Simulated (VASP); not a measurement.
# Rh (P6_3/mmc) in VASP: further runs, part 2 of 2

VASP 6.6.1. Earlier steps stand in the parts before.

## 3. Relaxation of cell and atoms, LDA

Input file INCAR:

```
SYSTEM = Rh
ALGO = Normal ; EDIFF = 1E-7
EDIFFG = -0.05 ; ENCUT = 500
GGA_COMPAT = .False. ; IBRION = 2
ISIF = 3 ; ISMEAR = 0
LASPH = .True. ; LCHARG = .False.
LREAL = .False. ; LWAVE = .False.
NELM = 120 ; NELMIN = 4
NSW = 100 ; PREC = Accurate
SIGMA = 0.1
```

Input file KPOINTS:

```
k-points
0
Gamma
  9 9 4
  0 0 0
```

Input file POSCAR:

```
Rh
1.0
    2.7309790422      0.0000000000      0.0000000000
   -1.3654895211      2.3650972278      0.0000000000
    0.0000000000      0.0000000000      4.4284890000
Rh
2
Direct
    0.6666666700      0.3333333300      0.7500000000
    0.3333333300      0.6666666700      0.2500000000
```

Potentials or basis: VASP PAW LDA potentials, release 64 (Rh_pv).

Launch:

```bash
$ cat potpaw_LDA.64/Rh_pv/POTCAR > POTCAR
$ mpirun -np 1 vasp_std > vasp.out
```

OUTCAR:

```text
SYSTEM = Rh
   EDIFF = 1E-7
   EDIFFG = -0.05
   ENCUT = 500
   IBRION = 2
   ISIF = 3
   ISMEAR = 0
   LASPH = .True.
   LREAL = .False.
   NELM = 120
   NELMIN = 4
   NSW = 100
   PREC = Accurate

 ion  position               nearest neighbor table
   1  0.667  0.333  0.750-   2 2.72   2 2.72   2 2.72   2 2.72   2 2.72   2 2.72
   2  0.333  0.667  0.250-   1 2.72   1 2.72   1 2.72   1 2.72   1 2.72   1 2.72

  LATTYP: Found a hexagonal cell.
 ALAT       =     2.7309790422
 C/A-ratio  =     1.6215756077

  Lattice vectors:

 A1 = (   2.7309790422,   0.0000000000,   0.0000000000)
 A2 = (  -1.3654895211,   2.3650972278,   0.0000000000)
 A3 = (   0.0000000000,   0.0000000000,   4.4284890000)

Analysis of symmetry for initial positions (statically):
=====================================================================
 Subroutine PRICEL returns:
 Original cell was already a primitive cell.

 Routine SETGRP: Setting up the symmetry group for a
 hexagonal supercell.

 Subroutine GETGRP returns: Found 24 space group operations
[... 172 lines left out ...]

  FORCE on cell =-STRESS in cart. coord.  units (eV):
  Direction    XX          YY          ZZ          XY          YZ          ZX
  --------------------------------------------------------------------------------------
  -------------------------------------------------------------------------------------
  Total       -3.3466005     -3.3466005     -3.5714807      0.0000000      0.0000000      0.0000000
  in kB     -187.4526215   -187.4526215   -200.0487986      0.0000000      0.0000000      0.0000000
  external PRESSURE =    -191.6513472 kB  Pullay stress =       0.0000000 kB
[... 131 lines left out ...]
--------------------------------------- Ionic step        5  -------------------------------------------

 number of electron      29.9999997 magnetization

 Free energy of the ion-electron system (eV)
  ---------------------------------------------------
  ext. energy  EPLUGINS =         0.00000000
  ---------------------------------------------------
  free energy    TOTEN  =       -17.33041256 eV

  energy without entropy =      -17.32089998  energy(sigma->0) =      -17.32565627

 E-fermi :  12.3582     XC(G=0): -14.5715

 val. band max:       12.3540349499   @ k =   0.3333   0.3333   0.0000
 cond. band min:      12.4515057920   @ k =   0.2222   0.1111   0.5000
 fundamental gap:      0.0974708421
 Fermi energy:        12.3581973318

 k-point     1 :       0.0000    0.0000    0.0000
  band No.  band energies     occupation
      1     -34.7155      2.00000
      2     -33.9814      2.00000
      3     -33.9814      2.00000
      4     -33.8603      2.00000
      5     -33.8603      2.00000
      6     -33.8580      2.00000
[... 505 lines left out ...]
      6     -34.0821      2.00000
[... 11 lines left out ...]
     18      19.5521      0.00000
     19      20.1352      0.00000

 [... further k-points ...]

------------------------ aborting loop because EDIFF is reached ----------------------------------------

  FORCE on cell =-STRESS in cart. coord.  units (eV):
  Direction    XX          YY          ZZ          XY          YZ          ZX
  --------------------------------------------------------------------------------------
  -------------------------------------------------------------------------------------
  Total        0.0287645      0.0287645     -0.0253408      0.0000000     -0.0000000      0.0000000
  in kB        1.7346223      1.7346223     -1.5281625      0.0000000     -0.0000000      0.0000000
  external PRESSURE =       0.6470274 kB  Pullay stress =       0.0000000 kB
[... 17 lines left out ...]
  FREE ENERGIE OF THE ION-ELECTRON SYSTEM (eV)
  ---------------------------------------------------
  free  energy   TOTEN  =       -17.3304125573 eV

  energy  without entropy=      -17.3208999843  energy(sigma->0) =      -17.32565627

 reached required accuracy - stopping structural energy minimisation
```

CONTCAR:

```text
Rh
   1.00000000000000
     2.6660506876270236    0.0000000000000000    0.0000000000000000
    -1.3330253438135118    2.3088676233101770   -0.0000000000000000
     0.0000000000000000    0.0000000000000000    4.3161278878892171
  Rh
     2
Direct
     0.6666666699999979    0.3333333300000021    0.7500000000000000
     0.3333333300000021    0.6666666699999979    0.2500000000000000

  0.00000000E+00  0.00000000E+00  0.00000000E+00
  0.00000000E+00  0.00000000E+00  0.00000000E+00
```

Wall time 46 s (1 thread of Intel Xeon 8481C, shared host); peak memory 0.14 GiB.

What came out:

```
Free energy                           : -17.3304 eV
Relaxed volume                        : 13.28 Å³/atom
Relaxed cell                          : a = 2.666 Å, b = 2.666 Å, c = 4.316 Å, α = 90.00°, β = 90.00°, γ = 120.00°
Space group after relaxing (to 0.1 Å) : P6_3/mmc (No. 194)
Energy gained by relaxing             : 65.5 meV/atom
Ionic steps                           : 5
Pressure after relaxing               : 0.1 GPa
Band gap on the k mesh                : zero (bands 15 and 16 overlap by 2.23 eV)
```

Stress tensor (GPa, compression positive):
```
 0.17  0.00  0.00
 0.00  0.17  0.00
 0.00  0.00 -0.15
```

The path:
| step | energy change (eV) | largest force (eV/Å) | pressure (GPa) | volume (Å³) |
| --- | --- | --- | --- | --- |
| 1 | 0.0000 | 0.0000 | -19.17 | 28.60 |
| 2 | 0.9474 | 0.0000 | 92.69 | 22.09 |
| 3 | -0.1304 | 0.0000 | -1.55 | 26.70 |
| 4 | -0.1310 | 0.0000 | -0.40 | 26.61 |
| 5 | -0.1310 | 0.0000 | 0.06 | 26.57 |

Final structure:
```yaml
crystal:
  lattice:
    - [2.66605, 0.00000, 0.00000]
    - [-1.33303, 2.30887, 0.00000]
    - [0.00000, 0.00000, 4.31613]
  atoms:
    - { symbol: Rh, position: [0.66667, 0.33333, 0.75000] }
    - { symbol: Rh, position: [0.33333, 0.66667, 0.25000] }
```

Levels at points of the mesh, in eV from the Fermi level:
```
           k point  band 12  band 13  band 14  band 15  band 16  band 17  band 18  band 19
(0.00, 0.00, 0.00)    -2.59    -2.59    -1.94    -1.94     0.24     0.24     0.74     9.01
(0.00, 0.00, 0.50)    -3.25    -3.25    -3.25    -0.37    -0.37    -0.37    -0.37    15.05
```

The gap in the log of VASP goes by the Fermi energy; the results here count the filled bands.